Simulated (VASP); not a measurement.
# NiO (Fm-3m) in VASP: notebook, part 2 of 2

VASP 6.6.1.

## 3. Single point, PBE+U, collinear spin, ferromagnetic start

Contents of POSCAR:

```
NiO
1.0
    0.0000000000      2.0859016414      2.0859016414
    2.0859016414      0.0000000000      2.0859016414
    2.0859016414      2.0859016414      0.0000000000
Ni O
1 1
Direct
    0.0000000000      0.0000000000      0.0000000000
    0.5000000000      0.5000000000      0.5000000000
```

Contents of INCAR.step1:

```
ALGO = Normal
EDIFF = 1E-6
ENCUT = 520
GGA = PE
ISIF = 2
ISMEAR = 1
ISPIN = 2
LASPH = T
LCHARG = T
LDAU = T
LDAUJ = 0 0
LDAUL = 2 -1
LDAUPRINT = 1
LDAUTYPE = 2
LDAUU = 7 0
LMAXMIX = 4
LREAL = F
LWAVE = F
MAGMOM = 1 0
NBANDS = 19
NELM = 150
PREC = Accurate
SIGMA = 0.05
```

Contents of KPOINTS.step1:

```
k-points
0
Gamma
  11 11 11
```

Contents of INCAR.step2:

```
ALGO = Normal
EDIFF = 1E-6
ENCUT = 520
GGA = PE
ICHARG = 11
ISIF = 2
ISMEAR = -5
ISPIN = 2
LASPH = T
LCHARG = F
LDAU = T
LDAUJ = 0 0
LDAUL = 2 -1
LDAUPRINT = 1
LDAUTYPE = 2
LDAUU = 7 0
LMAXMIX = 4
LORBIT = 10
LREAL = F
LWAVE = F
MAGMOM = 1 0
NEDOS = 2001
NELM = 150
PREC = Accurate
SIGMA = 0.05
```

Contents of KPOINTS.step2:

```
k-points
0
Gamma
  17 17 17
```

Potentials or basis: VASP PAW PBE potentials, release 64 (Ni, O).

The run is started by

```
> cat potpaw_PBE.64/Ni/POTCAR potpaw_PBE.64/O/POTCAR > POTCAR
> cp INCAR.step1 INCAR
> cp KPOINTS.step1 KPOINTS
> mpirun -np 1 vasp_std > vasp.out
> cp INCAR.step2 INCAR
> cp KPOINTS.step2 KPOINTS
> mpirun -np 1 vasp_std > vasp.out
```

Wall time 30 s (1 thread of Intel Xeon 6975P-C (Granite Rapids), shared host); peak memory 0.19 GiB.

The run converged. Its results:

* Net moment: 2.00 μB per cell
* Site moments: Ni +1.85; O +0.15 μB
* Valence electrons inside the program's atomic spheres: Ni 9.01; O 5.04

Levels at points of the mesh, in eV from the valence-band top:
Spin up:
```
           k point  band 7  band 8  band 9  band 10  band 11  band 12
(0.00, 0.00, 0.00)   -1.26   -1.26   -1.26     2.91    17.72    17.72
```
Spin down:
```tsv
k point	band 4	band 5	band 6	band 7	band 8	band 9	band 10	band 11
(0.00, 0.00, 0.00)	-4.33	-0.94	-0.94	-0.94	2.96	2.96	3.25	18.00
```

Eigenvalues of the final occupation matrices:
```tsv
site	spin	trace	eigenvalues
site 1 d	1	5.05	0.99 0.99 0.99 1.04 1.04
site 1 d	2	3.22	0.13 0.13 0.99 0.99 0.99
```

Caveat: a cell with one magnetic atom can't hold antiferromagnetic order, which such compounds often take. The state reached can hang on the start; a lower one may exist.

## 4. Relaxation of cell and atoms, PBE+D3(BJ)+U, collinear spin, ferromagnetic start

Contents of INCAR:

```
ALGO = Normal
EDIFF = 1E-7
EDIFFG = -0.01
ENCUT = 600
GGA = PE
IBRION = 2
ISIF = 3
ISMEAR = 0
ISPIN = 2
IVDW = 12
LASPH = T
LCHARG = F
LDAU = T
LDAUJ = 0 0
LDAUL = 2 -1
LDAUPRINT = 1
LDAUTYPE = 2
LDAUU = 8 0
LMAXMIX = 4
LORBIT = 11
LREAL = F
LWAVE = F
MAGMOM = -0.97 0
NELM = 150
NSW = 60
PREC = Accurate
SIGMA = 0.1
```

Contents of KPOINTS:

```
k-points
0
Gamma
  11 11 11
```

POSCAR is that of step 3.

The run is started by

```
> cat potpaw_PBE.64/Ni/POTCAR potpaw_PBE.64/O/POTCAR > POTCAR
> mpirun -np 1 vasp_std > vasp.out
```

Run time: 27 s. Hardware: 1 thread of Intel Xeon 6975P-C (Granite Rapids), shared host; peak memory 0.17 GiB.

The run converged. Its results:

| Property | Result |
| --- | --- |
| Free energy | -10.5059 eV |
| Relaxed volume | 8.96 Å³/atom |
| Relaxed cell | a = 2.937 Å, b = 2.937 Å, c = 2.937 Å, α = 60.00°, β = 60.00°, γ = 60.00° |
| Space group after relaxing (to 0.1 Å) | Fm-3m (No. 225) |
| Energy gained by relaxing | 1.0 meV/atom |
| Ionic steps | 3 |
| Pressure after relaxing | 0.0 GPa |
| Band gap on the k mesh | 3.18 eV (least direct gap 3.99 eV) |
| Net moment | -2.00 μB per cell |
| Site moments | Ni -1.88; O -0.13 μB |
| Valence electrons inside the program's atomic spheres | Ni 9.05; O 5.04 |
| Dispersion energy per atom | -0.269 eV |

The path:
```
step  energy change (eV)  largest force (eV/Å)  pressure (GPa)  volume (Å³)
   1              0.0000                0.0000           -2.60        18.15
   2             -0.0010                0.0000            1.87        17.77
   3             -0.0019                0.0000            0.03        17.92
```

Final structure:
```cif
data_structure
_symmetry_space_group_name_H-M 'P 1'
_symmetry_Int_Tables_number 1
_cell_length_a 2.9374
_cell_length_b 2.9374
_cell_length_c 2.9374
_cell_angle_alpha 60.000
_cell_angle_beta 60.000
_cell_angle_gamma 60.000
_cell_volume 17.92
loop_
_atom_site_label
_atom_site_type_symbol
_atom_site_fract_x
_atom_site_fract_y
_atom_site_fract_z
_atom_site_occupancy
Ni1 Ni 0.00000 0.00000 0.00000 1
O1 O 0.50000 0.50000 0.50000 1
```

Levels at points of the mesh, in eV from the valence-band top:
Spin up:
```tsv
k point	band 3	band 4	band 5	band 6	band 7	band 8	band 9	band 10	band 11	band 12
(0.00, 0.00, 0.00)	-4.72	-4.72	-0.81	-0.81	-0.81	3.51	3.51	3.52	17.80	17.80
```
Spin down:
```tsv
k point	band 6	band 7	band 8	band 9	band 10	band 11	band 12
(0.00, 0.00, 0.00)	-5.73	-1.09	-1.09	-1.09	3.18	17.51	17.51
```

Eigenvalues of the final occupation matrices:
```tsv
site	spin	trace	eigenvalues
site 1 d	1	3.21	0.12 0.12 0.99 0.99 0.99
site 1 d	2	5.08	0.99 0.99 0.99 1.05 1.05
```

Caveat: an odd mesh through Γ misses points on the zone boundary, where band edges can lie; a cell with one magnetic atom can't hold antiferromagnetic order, which such compounds often take.

## 5. Elastic constants, PBEsol+U, collinear spin, ferromagnetic start

This run uses another cell than the first one, of 8.35 Å³/atom.

Contents of INCAR:

```
ALGO = Normal
EDIFF = 1E-8
ENCUT = 600
GGA = PS
IBRION = 6
ISIF = 3
ISMEAR = 0
ISPIN = 2
LASPH = T
LCHARG = T
LDAU = T
LDAUJ = 0 0
LDAUL = 2 -1
LDAUPRINT = 1
LDAUTYPE = 2
LDAUU = 2 0
LMAXMIX = 4
LORBIT = 11
LREAL = F
LWAVE = F
MAGMOM = 1 0
NELM = 150
NFREE = 2
NSW = 1
POTIM = 0.015
PREC = Accurate
SIGMA = 0.1
```

Contents of KPOINTS:

```
k-points
0
Gamma
  9 9 9
```

Contents of POSCAR:

```
NiO
1.0
    0.0000000000      2.0287246290      2.0287246290
    2.0287246290      0.0000000000      2.0287246290
    2.0287246290      2.0287246290      0.0000000000
Ni O
1 1
Direct
    0.0000000000      0.0000000000      0.0000000000
    0.5000000000      0.5000000000      0.5000000000
```

The run is started by

```
> cat potpaw_PBE.64/Ni/POTCAR potpaw_PBE.64/O/POTCAR > POTCAR
> mpirun -np 1 vasp_std > vasp.out
```

It took 5.2 min on 1 thread of Intel Xeon 6975P-C (Granite Rapids), shared host; peak memory 0.29 GiB.

Results (log left out):

```
Net moment                                              : 1.97 μB per cell
Site moments                                            : Ni +1.64; O +0.30 μB
Valence electrons inside the program's atomic spheres   : Ni 9.17; O 5.03
Elastic constants C11, C12, C44                         : 492, 174, 67 GPa
Voigt bulk modulus                                      : 280 GPa
Highest phonon frequency at Γ, LO-TO splitting left out : 311 cm⁻¹
```

Phonon frequencies in cm⁻¹ (negative: imaginary):
```
              q point        frequencies
(0.000, 0.000, 0.000)  0 0 0 311 311 311
```

Elastic tensor in Voigt notation (GPa, in the Cartesian axes of the cell as first typed):
```
492 174 174   0   0   0
174 492 174   0   0   0
174 174 492   0   0   0
  0   0   0  67   0   0
  0   0   0   0  67   0
  0   0   0   0   0  67
```

Eigenvalues of the final occupation matrices:
```csv
site,spin,trace,eigenvalues
site 1 d,1,4.97,0.97 0.97 0.97 1.03 1.03
site 1 d,2,3.36,0.23 0.23 0.97 0.97 0.97
```

Clamped-ion elastic tensor (GPa):
```
492 174 174   0   0   0
174 492 174   0   0   0
174 174 492   0   0   0
  0   0   0  67   0   0
  0   0   0   0  67   0
  0   0   0   0   0  67
```

Pressure term: the cell is under a pressure of 16.8 GPa, the mean of the first three numbers on OUTCAR's first "in kB" line. By the convention of its IBRION = 6 tables, VASP leaves the pressure out of the nine constants of the upper-left block (C11, C12, …, C33). The slopes of stress against strain, which give the moduli and decide stability, include it. So 16.8 GPa was added to those nine, and the others, such as C44, are unchanged. That makes C11 492 GPa in place of 475, and the Voigt bulk modulus 280 GPa in place of 263.

Caveat: the cell is under stress, which shifts elastic constants; the PAW data sets were made with another functional, which shifts forces and pressure a little; a cell with one magnetic atom can't hold antiferromagnetic order, which such compounds often take. The state reached can hang on the start; a lower one may exist.

## 6. Overview

| task | level | U | cell | k mesh | cutoff (eV) | smearing | k mesh for the DOS | occupations for the DOS | ions in elastic constants | gap on the mesh (eV) | pressure (GPa) | moment (μB) |
| --- | --- | --- | --- | --- | --- | --- | --- | --- | --- | --- | --- | --- |
| single point | r2SCAN+D4+U | Ni d U = 5.0 eV | a = 2.950 Å, angles 60.0°, 2 atoms | 11 × 11 × 11 | 520 | fermi-dirac 0.1 eV | - | - | - | 3.26 | -2.1 | 2.00 |
| single point | PBE+U | Ni d U = 7.0 eV | a = 2.950 Å, angles 60.0°, 2 atoms | 11 × 11 × 11 | 520 | methfessel-paxton 0.05 eV | 17 × 17 × 17 | tetrahedron | - | - | - | 2.00 |
| relaxation of cell and atoms | PBE+D3(BJ)+U | Ni d U = 8.0 eV | relaxed from a = 2.950 Å, angles 60.0°, 2 atoms | 11 × 11 × 11 | 600 | gaussian 0.1 eV | - | - | - | 3.18 | 0.0 | 2.00 |
| elastic constants | PBEsol+U | Ni d U = 2.0 eV | a = 2.869 Å, angles 60.0°, 2 atoms | 9 × 9 × 9 | 600 | gaussian 0.1 eV | - | - | relaxed | - | - | 1.97 |

Alike in all rows: potentials or basis VASP PAW PBE potentials, release 64 (Ni, O); spin collinear, ferromagnetic start.

Caveats: a cell with one magnetic atom can't hold antiferromagnetic order, which such compounds often take; the PAW data sets were made with another functional, which shifts forces and pressure a little (at least some runs); an odd mesh through Γ misses points on the zone boundary, where band edges can lie (at least some runs); the cell is under stress, which shifts elastic constants (at least some runs).

Total energies depend on the potentials used, so only differences within one code and one set of settings carry meaning.
